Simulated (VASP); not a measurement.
Write the native input for VASP 6.6.1 that does the following.

| Property | Result |
| --- | --- |
| Task | single point |
| Functional | r2SCAN |
| Potentials or basis | VASP PAW PBE potentials, release 64 (Si, Ni) |
| Cutoff | 660 eV |
| k mesh | 3 × 3 × 3 |
| Occupations | methfessel-paxton, width 0.1 eV |
| Spin | collinear spin, ferromagnetic start |
| Starting moments | [0.0, 0.0, 1.5] μB |
| Dipole correction | no |
| Further INCAR settings | ALGO = Normal; EDIFF = 1e-06; NBANDS = 20 |

Crystal: Si2Ni.

```xyz
3
Lattice="0.0000 2.7030 2.7030 2.7030 0.0000 2.7030 2.7030 2.7030 0.0000" Properties=species:S:1:pos:R:3 pbc="T T T"
Si    1.3515    1.3515    1.3515
Si    4.0545    4.0545    4.0545
Ni    0.0000    0.0000    0.0000
```

One way to write it, as run:

POSCAR

```
Si2Ni
1.0
    0.0000000000      2.7030000000      2.7030000000
    2.7030000000      0.0000000000      2.7030000000
    2.7030000000      2.7030000000      0.0000000000
Si Ni
2 1
Direct
    0.2500000000      0.2500000000      0.2500000000
    0.7500000000      0.7500000000      0.7500000000
    0.0000000000      0.0000000000      0.0000000000
```

INCAR.step1

```
  ALGO = Normal
  EDIFF = 1E-5
  ENCUT = 660
  GGA = PE
  GGA_COMPAT = F
  ISMEAR = 1
  ISPIN = 2
  LASPH = T
  LCHARG = F
  LMAXMIX = 4
  LREAL = F
  LWAVE = T
  MAGMOM = 0 0 1.5
  NBANDS = 20
  NELM = 200
  PREC = Accurate
  SIGMA = 0.1
```

INCAR.step2

```
  ALGO = Normal
  EDIFF = 1E-6
  ENCUT = 660
  GGA_COMPAT = F
  ISIF = 2
  ISMEAR = 1
  ISPIN = 2
  ISTART = 1
  LASPH = T
  LCHARG = F
  LMAXMIX = 4
  LMIXTAU = T
  LORBIT = 11
  LREAL = F
  LWAVE = F
  MAGMOM = 0 0 1.5
  METAGGA = R2SCAN
  NBANDS = 20
  NELM = 200
  PREC = Accurate
  SIGMA = 0.1
```

KPOINTS

```
k-points
0
Gamma
  3 3 3
```

Potentials or basis: VASP PAW PBE potentials, release 64 (Si, Ni).

Run with:

```sh
$ cat potpaw_PBE.64/Si/POTCAR potpaw_PBE.64/Ni/POTCAR > POTCAR
$ cp INCAR.step1 INCAR
$ mpirun -np 1 vasp_std > vasp.out
$ cp INCAR.step2 INCAR
$ mpirun -np 1 vasp_std > vasp.out
```

It gave:

```yaml
Pressure: -3.7 GPa
Net_moment: -0.22 μB per cell
Site_moments: Si -0.03; Ni -0.17 μB
Valence_electrons_inside_the_program's_atomic_spheres: Si 1.58; Ni 9.86
```

Caveat: the k points lie up to 0.67 Å⁻¹ apart; the PAW data sets were made with another functional, which shifts forces and pressure a little.

It took 70 s on 1 thread of AMD EPYC (Zen 3) (shared host), peak memory 0.19 GiB.
